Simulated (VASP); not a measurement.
# SiC (P6_3mc) in VASP: G0W0 quasiparticle levels with LDA

Aim: the G0W0 quasiparticle levels of SiC with LDA.

Everything below comes from runs of VASP 6.6.1. Logs are shortened: lines on timing, memory, paths and dates and some standing lists are left out, and cuts for length are marked.

## 1. The cell of the first run

Symmetry: P6_3mc, No. 186, hexagonal system. Conventional cell: a = 3.075 Å, b = 3.075 Å, c = 5.048 Å, α = 90.00°, β = 90.00°, γ = 120.00°. Within 2.5 Å of Si (site symmetry 3m) lie 4 C at 1.88 to 1.90 Å. C (site symmetry 3m) has 4 Si at 1.88 to 1.90 Å within 2.5 Å.

## 2. G0W0 quasiparticle levels, LDA

File POSCAR:

```
SiC
1.0
    3.0753562516      0.0000000000      0.0000000000
   -1.5376781258      2.6633366395      0.0000000000
    0.0000000000      0.0000000000      5.0481081077
Si C
2 2
Direct
    0.3333333333      0.6666666667     -0.0004084095
    0.6666666667      0.3333333333      0.4995915905
    0.3333333333      0.6666666667      0.3754084095
    0.6666666667      0.3333333333      0.8754084095
```

File INCAR.step1:

```
PREC = Accurate
ENCUT = 500
EDIFF = 1E-8
ISMEAR = 0
SIGMA = 0.01
LREAL = F
LASPH = T
NELM = 100
ALGO = Normal
LWAVE = T
LCHARG = F
```

File INCAR.step2:

```
PREC = Accurate
ENCUT = 500
EDIFF = 1E-8
ISMEAR = 0
SIGMA = 0.01
LREAL = F
LASPH = T
NELM = 1
ALGO = Exact
LWAVE = T
LCHARG = F
NBANDS = 62
LOPTICS = T
ISTART = 1
```

File INCAR.step3:

```
PREC = Accurate
ENCUT = 500
EDIFF = 1E-8
ISMEAR = 0
SIGMA = 0.01
LREAL = F
LASPH = T
ALGO = EVGW0
LWAVE = F
LCHARG = F
NELMGW = 1
NBANDS = 62
ENCUTGW = 100.0
NOMEGA = 48
PRECFOCK = Fast
ISTART = 1
NBANDSGW = 16
```

File KPOINTS:

```
Automatic mesh
0
Gamma
  6 6 2
```

Potentials or basis: VASP PAW LDA potentials, release 64 (Si_GW, C_GW).

Command:

```console
> cat potpaw_LDA.64/Si_GW/POTCAR potpaw_LDA.64/C_GW/POTCAR > POTCAR
> cp INCAR.step1 INCAR
> mpirun -np 1 vasp_std > vasp.out
> cp INCAR.step2 INCAR
> mpirun -np 1 vasp_std > vasp.out
> cp INCAR.step3 INCAR
> mpirun -np 1 vasp_std > vasp.out
```

OUTCAR:

```text
PREC = Accurate
   ENCUT = 500
   EDIFF = 1E-8
   ISMEAR = 0
   LREAL = F
   LASPH = T
   NELMGW = 1
   ENCUTGW = 100.0
   PRECFOCK = Fast
   ISTART = 1

 ion  position               nearest neighbor table
   1  0.333  0.667  1.000-   4 1.88   4 1.88   4 1.88   3 1.90   2 3.09   2 3.09   2 3.09   2 3.09
                             2 3.09   2 3.09
   2  0.667  0.333  0.500-   3 1.88   3 1.88   3 1.88   4 1.90   1 3.09   1 3.09   1 3.09   1 3.09
                             1 3.09   1 3.09
   3  0.333  0.667  0.375-   2 1.88   2 1.88   2 1.88   1 1.90
   4  0.667  0.333  0.875-   1 1.88   1 1.88   1 1.88   2 1.90

  LATTYP: Found a hexagonal cell.
 ALAT       =     3.0753562516
 C/A-ratio  =     1.6414710020

  Lattice vectors:

 A1 = (   3.0753562516,   0.0000000000,   0.0000000000)
 A2 = (  -1.5376781258,   2.6633366395,   0.0000000000)
 A3 = (   0.0000000000,   0.0000000000,   5.0481081077)

Analysis of symmetry for initial positions (statically):
=====================================================================
 Subroutine PRICEL returns:
 Original cell was already a primitive cell.

 Routine SETGRP: Setting up the symmetry group for a
 hexagonal supercell.

 Subroutine GETGRP returns: Found 12 space group operations
 (whereof  6 operations were pure point group operations)
 out of a pool of 24 trial point group operations.

The static configuration has the point symmetry C_3v.
 The point group associated with its full space group is C_6v.

Analysis of symmetry for dynamics (positions and initial velocities):
=====================================================================
 Subroutine PRICEL returns:
 Original cell was already a primitive cell.

 Routine SETGRP: Setting up the symmetry group for a
 hexagonal supercell.

 Subroutine GETGRP returns: Found 12 space group operations
 (whereof  6 operations were pure point group operations)
 out of a pool of 24 trial point group operations.

The dynamic configuration has the point symmetry C_3v.
 The point group associated with its full space group is C_6v.

 Subroutine INISYM returns: Found 12 space group operations
 (whereof  6 operations are pure point group operations),
 and found     1 'primitive' translations

----------------------------------------------------------------------------------------

                                     Primitive cell

  volume of cell :      41.3476

  direct lattice vectors                    reciprocal lattice vectors
     3.075356252  0.000000000  0.000000000     0.325165580  0.187734435  0.000000000
    -1.537678126  2.663336640  0.000000000     0.000000000  0.375468871  0.000000000
     0.000000000  0.000000000  5.048108108     0.000000000  0.000000000  0.198094014

  length of vectors
     3.075356252  3.075356252  5.048108108     0.375468871  0.375468871  0.198094014

  position of ions in fractional coordinates (direct lattice)
     0.333333333  0.666666667  0.999591591
     0.666666667  0.333333333  0.499591591
     0.333333333  0.666666667  0.375408409
     0.666666667  0.333333333  0.875408409

  ion indices of the primitive-cell ions
   primitive index   ion index
                 1           1
                 2           2
                 3           3
                 4           4

----------------------------------------------------------------------------------------

 KPOINTS: Automatic mesh

Automatic generation of k-mesh.
 Grid dimensions read from file:
 generate k-points for:    6    6    2

 Generating k-lattice:

  Cartesian coordinates                     Fractional coordinates (reciprocal lattice)
     0.054194263  0.031289073  0.000000000     0.166666667 -0.000000000  0.000000000
     0.000000000  0.062578145  0.000000000     0.000000000  0.166666667  0.000000000
     0.000000000  0.000000000  0.099047007     0.000000000  0.000000000  0.500000000

  Length of vectors
     0.062578145  0.062578145  0.099047007

  Shift w.r.t. Gamma in fractional coordinates (k-lattice)
     0.000000000  0.000000000  0.000000000

 Subroutine IBZKPT returns following result:
 ===========================================

 Found     14 irreducible k-points:

 Following reciprocal coordinates:
            Coordinates               Weight
  0.000000  0.000000  0.000000      1.000000
  0.166667  0.000000  0.000000      6.000000
  0.333333  0.000000  0.000000      6.000000
  0.500000  0.000000  0.000000      3.000000
  0.166667  0.166667  0.000000      6.000000
  0.333333  0.166667  0.000000     12.000000
  0.333333  0.333333  0.000000      2.000000
  0.000000  0.000000  0.500000      1.000000
  0.166667  0.000000  0.500000      6.000000
  0.333333  0.000000  0.500000      6.000000
  0.500000  0.000000  0.500000      3.000000
  0.166667  0.166667  0.500000      6.000000
  0.333333  0.166667  0.500000     12.000000
  0.333333  0.333333  0.500000      2.000000
   k-points           NKPTS =     14   k-points in BZ     NKDIM =     72   number of bands    NBANDS=     62
   number of dos      NEDOS =    301   number of ions     NIONS =      4
   total plane-waves  NPLWV =  23040
   dimension x,y,z NGX =    24 NGY =   24 NGZ =   40
   dimension x,y,z NGXF=    48 NGYF=   48 NGZF=   80
   ions per type =               2   2
   NGX,Y,Z   is equivalent  to a cutoff of  12.97, 12.97, 13.17 a.u.
   NGXF,Y,Z  is equivalent  to a cutoff of  25.95, 25.95, 26.35 a.u.
 SYSTEM =  unknown system
   PREC   = accura    normal or accurate (medium, high low for compatibility)
   ISTART =      1    job   : 0-new  1-cont  2-samecut
   ICHARG =      0    charge: 1-file 2-atom 10-const
   ISPIN  =      1    spin polarized calculation?
   LNONCOLLINEAR =      F non collinear calculations
   LSORBIT =      F    spin-orbit coupling
   LASPH  =      T    aspherical Exc in radial PAW
   ENCUT  =  500.0 eV  36.75 Ry    6.06 a.u.   5.61  5.61  9.20*2*pi/ulx,y,z
   NELM   =     60;   NELMIN=  2; NELMDL=  0     # of ELM steps
   EDIFF  = 0.1E-07   stopping-criterion for ELM
   LREAL  =      F    real-space projection
   EDIFFG = 0.1E-06   stopping-criterion for IOM
   NSW    =      0    number of steps for IOM
   IBRION =     -1    ionic relax: 0-MD 1-quasi-New 2-CG
   NFREE  =      0    steps in history (QN), initial steepest desc. (CG)
   ISIF   =      0    stress and relaxation
   ISYM   =      3    0-nonsym 1-usesym 2-fastsym
   POTIM  = 0.5000    time-step for ionic-motion
   TEBEG  =    0.0;   TEEND  =   0.0 temperature during run
   PSTRESS=    0.0 pullay stress
   NELECT =      16.0000    total number of electrons
   NUPDOWN=      -1.0000    fix difference up-down
   EMIN   =  10.00;   EMAX   =-10.00  energy-range for DOS
   EFERMI =   0.00;   METHOD = LEGACY
   ISMEAR =     0;   SIGMA  =   0.01  broadening in eV -4-tet -1-fermi 0-gaus
   EFERMI_NEDOS =   21; number of points for ismear=-14 and -15
   IALGO  =     38    algorithm
   IMIX   =      4    mixing-type and parameters
     AMIX     =   0.40;   BMIX     =  1.00
     AMIX_MAG =   1.60;   BMIX_MAG =  1.00
  volume/ion in A,a.u.               =      10.34        69.76
  Fermi-wavevector in a.u.,A,eV,Ry     =   1.192975  2.254396 19.363676  1.423190
  Thomas-Fermi vector in A             =   2.329001
   LORBIT       =      0    0 simple, 1 ext, 2 COOP (PROOUT), +10 PAW based schemes
   GGA     = CA    functional components
   LHFCALC =     T    Hartree Fock is set to
   PRECFOCK=fast      Normal, Fast or Accurate (Low or Medium for compatibility)
   ENCUT4O =  -1.0   cutoff for four orbital integrals eV
   NKREDX  =     1    reduce k-point grid by
   NKREDY  =     1    reduce k-point grid by
   NKREDZ  =     1    reduce k-point grid by
   AEXX    =    1.0000 exact exchange contribution
   HFSCREEN=    0.0000 screening length (either q_TF or 0.3 A-1)
   HFSCREENC=   0.0000 screening length for correlation (either q_TF or 0.3 A-1)
   ENCUTFOCK=  -1.0 apply spherical cutoff to Coloumb kernel
   IVDW    =     0    specifies the selected vdW correction
   LEPSILON=     F    determine dielectric tensor
   LRPA    =     F    only Hartree local field effects (RPA)
   LRPAFORCE           =     F    calculate RPA forces
   ENCUTGW             = 100.0    cutoff for response function in eV
   ENCUTGWSOFT         =  80.0    soft cutoff for Coulomb kernel in GW response function in eV
   ENCUTLF             =  -1.0    cutoff for local field effects
   NELMGW              =     1    number of iterations in solving QP/BSE equation
   NELMHF              =     1    number of iterations in the inner HF iteration
   NKREDLFX            =     1    NKREDLFY  =   1   NKREDLFZ  =   1
 non-spin polarized calculation
 Gauss-broadening in eV      SIGMA  =   0.01
  energy-cutoff  :      500.00
  volume of cell :       41.35
 maximum number of plane-waves:      1099
 NGX is ok and might be reduce to    24
  NGX = 14; NGY = 14; NGZ = 24
   NGX = 11   NGY = 11   NGZ = 19
 maximum number of plane-waves:       104
 NGX is ok and might be reduce to    10

 QP shifts <psi_nk| G(iteration)W_0 |psi_nk>: iteration 1
 for sc-GW calculations column KS-energies equals QP-energies in previous step
 and V_xc(KS)=  KS-energies - (<T + V_ion + V_H > + <T+V_H+V_ion>^1  + <V_x>^1)

 k-point   1 :       0.0000    0.0000    0.0000
  band No.  KS-energies  QP-energies   sigma(KS)   V_xc(KS)     V^pw_x(r,r')   Z            occupation Imag(sigma)

      1      -7.5932      -8.3011     -13.7951     -12.8018     -21.6324       0.7127       2.0000       1.4266
      2      -3.9751      -4.5842     -14.5903     -13.7642     -21.6005       0.7373       2.0000       0.9392
      3      -0.8335      -1.3275     -12.9256     -12.2528     -17.8950       0.7343       2.0000       0.4164
      4       6.5774       6.4611     -14.6963     -14.5478     -17.3901       0.7838       2.0000       0.0752
      5       6.5774       6.4611     -14.6963     -14.5478     -17.3901       0.7838       2.0000       0.0752
      6       7.7762       7.8106     -14.9323     -14.9759     -17.3549       0.7889       2.0000       0.0687
[... 8 lines left out ...]
     15      16.7439      17.9847     -10.5127     -12.1023      -5.4252       0.7806       0.0000      -0.1484
     16      19.0599      20.4117     -11.6749     -13.4735      -5.6073       0.7516       0.0000      -0.3140

 k-point   2 :       0.1667    0.0000    0.0000
  band No.  KS-energies  QP-energies   sigma(KS)   V_xc(KS)     V^pw_x(r,r')   Z            occupation Imag(sigma)

      1      -7.1122      -7.8075     -13.8308     -12.8652     -21.5357       0.7200       2.0000       1.3637
      2      -3.5674      -4.1610     -14.6724     -13.8639     -21.5739       0.7341       2.0000       0.8719
      3      -0.3956      -0.8818     -13.0072     -12.3490     -17.8076       0.7387       2.0000       0.3755
      4       4.4040       4.1077     -14.0100     -13.6249     -17.1817       0.7697       2.0000       0.1069
      5       5.8854       5.6989     -14.4151     -14.1764     -17.2373       0.7811       2.0000       0.0815
      6       6.3408       6.1992     -14.7522     -14.5706     -17.5558       0.7802       2.0000       0.0813
[... 8 lines left out ...]
     15      17.3764      18.4833     -10.2446     -11.6467      -5.2544       0.7895       0.0000      -0.1546
     16      17.7028      18.9197     -10.4753     -12.0388      -5.1530       0.7784       0.0000      -0.1940

 k-point   3 :       0.3333    0.0000    0.0000
  band No.  KS-energies  QP-energies   sigma(KS)   V_xc(KS)     V^pw_x(r,r')   Z            occupation Imag(sigma)

      1      -5.7337      -6.3819     -13.9829     -13.0971     -21.3201       0.7317       2.0000       1.1642
      2      -2.5868      -3.1566     -15.0206     -14.2382     -21.7130       0.7283       2.0000       0.7326
      3       0.4426      -0.0084     -13.3997     -12.7905     -17.9593       0.7404       2.0000       0.3110
      4       1.6443       1.2072     -13.1084     -12.5227     -17.0812       0.7463       2.0000       0.2090
      5       3.5576       3.1953     -14.3977     -13.9183     -18.1351       0.7556       2.0000       0.1426
      6       4.9366       4.6639     -14.1943     -13.8415     -17.2630       0.7732       2.0000       0.0942
[... 194 lines left out ...]
      1      -3.5209      -4.1024     -14.5220     -13.7258     -21.3349       0.7303       2.0000       0.8471
      2      -3.5209      -4.1024     -14.5220     -13.7258     -21.3349       0.7303       2.0000       0.8471
      3       0.4034      -0.0619     -13.5681     -12.9371     -18.2472       0.7373       2.0000       0.3159
      4       0.4034      -0.0619     -13.5681     -12.9371     -18.2472       0.7373       2.0000       0.3159
      5       3.7780       3.4360     -13.5902     -13.1432     -16.8418       0.7651       2.0000       0.1186
      6       3.7780       3.4360     -13.5902     -13.1432     -16.8418       0.7651       2.0000       0.1186
[... 8 lines left out ...]
     15      19.4555      20.8330     -11.2947     -13.1020      -5.4438       0.7622       0.0000      -0.2766
     16      19.4555      20.8330     -11.2947     -13.1020      -5.4438       0.7622       0.0000      -0.2766

 k-point  14 :       0.3333    0.3333    0.5000
  band No.  KS-energies  QP-energies   sigma(KS)   V_xc(KS)     V^pw_x(r,r')   Z            occupation Imag(sigma)

      1      -2.7160      -3.2895     -15.0149     -14.2322     -21.7512       0.7328       2.0000       0.7580
      2      -2.7160      -3.2895     -15.0149     -14.2322     -21.7512       0.7328       2.0000       0.7580
      3       0.1309      -0.3267     -13.3794     -12.7588     -18.0476       0.7374       2.0000       0.3331
      4       0.1309      -0.3267     -13.3794     -12.7588     -18.0476       0.7374       2.0000       0.3331
      5       2.2152       1.7867     -13.0093     -12.4417     -16.6866       0.7549       2.0000       0.1728
      6       2.2152       1.7867     -13.0093     -12.4417     -16.6866       0.7549       2.0000       0.1728
[... 8 lines left out ...]
     15      19.4254      20.5630     -10.0377     -11.4790      -4.7636       0.7893       0.0000      -0.2273
     16      19.4254      20.5630     -10.0377     -11.4790      -4.7636       0.7893       0.0000      -0.2273
```

Run time: 1.8 min. Hardware: 1 thread of Intel Xeon 6975P-C (Granite Rapids), shared host; peak memory 0.52 GiB.

What came out:

* Quasiparticle gap: 2.85 eV
* Least direct quasiparticle gap: 4.81 eV
* Band gap of the starting levels on the mesh: 2.15 eV
* Least direct gap of the starting levels on the mesh: 3.88 eV

Caveat: the k points lie up to 0.62 Å⁻¹ apart; bands, screening cutoff and mesh are small and nothing is extrapolated, so the quasiparticle values aren't converged.
